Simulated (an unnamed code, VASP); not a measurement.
## Two plane-wave programs on BeAu2S2

```xyz
5
Lattice="-1.8586 1.8586 7.8851 1.8586 -1.8586 7.8851 1.8586 1.8586 -7.8851" Properties=species:S:1:pos:R:3 pbc="T T T"
Be    0.0000    0.0000    0.0000
S     0.0000    0.0000    1.9114
S     0.0000    0.0000   13.8588
Au    0.0000    0.0000    6.2711
Au    0.0000    0.0000    9.4991
```

Change from the starting cell: species swapped into the Sc2BC2 type (I4/mmm, No. 139).

Alike in both runs: functional PBE; k mesh 14 × 14 × 14; occupations gaussian, width 0.1 eV; no spin polarisation.

The unnamed code relaxed the structure, and its values are those at the end. VASP's run is a single point on that final structure, the one shown.

|  | VASP | unnamed code |
| --- | --- | --- |
| version | VASP 6.6.1 | unnamed code |
| potentials or method | VASP PAW PBE potentials, release 64 (Be, S, Au) | scalar-relativistic, plane waves, PAW |
| plane-wave cutoff (eV) | 520 | 420 |
| valence electrons in the cell | 36 | 52 |

The unnamed code gave:

| Quantity | Value |
| --- | --- |
| gap on the k mesh at the Fermi level (eV) | none |
| pressure (GPa) | 0.0 |
| rms of the force components (eV/Å) | 0.001 |

Task: What did VASP give for the same quantities?

Result: gap on the k mesh at the Fermi level (eV): none; pressure (GPa): -0.1; rms of the force components (eV/Å): 0.005.

A gap of «none» marks a metal or a gap that the smearing closes. With one functional, cell and mesh, what is left measures potentials, basis and numerics. VASP's potentials hold 36 valence electrons a cell and the unnamed code's 52, so a difference there can come from the potentials and not from the codes.

Neither program's run includes spin-orbit coupling.

Time and hardware:

- unnamed code: 6.2 min of wall time on 1 thread of an Arm Neoverse V2, started by `dft run input.yaml --threads 1 --pin off --max-ram 2560MiB --backend cpu --events-out ev --progress --plain --runs-dir out`.

Each time is that of a single run on a host shared with other jobs, which can slow it. The unnamed code's time covers its whole relaxation, of 10 steps. The unnamed code was a development build.
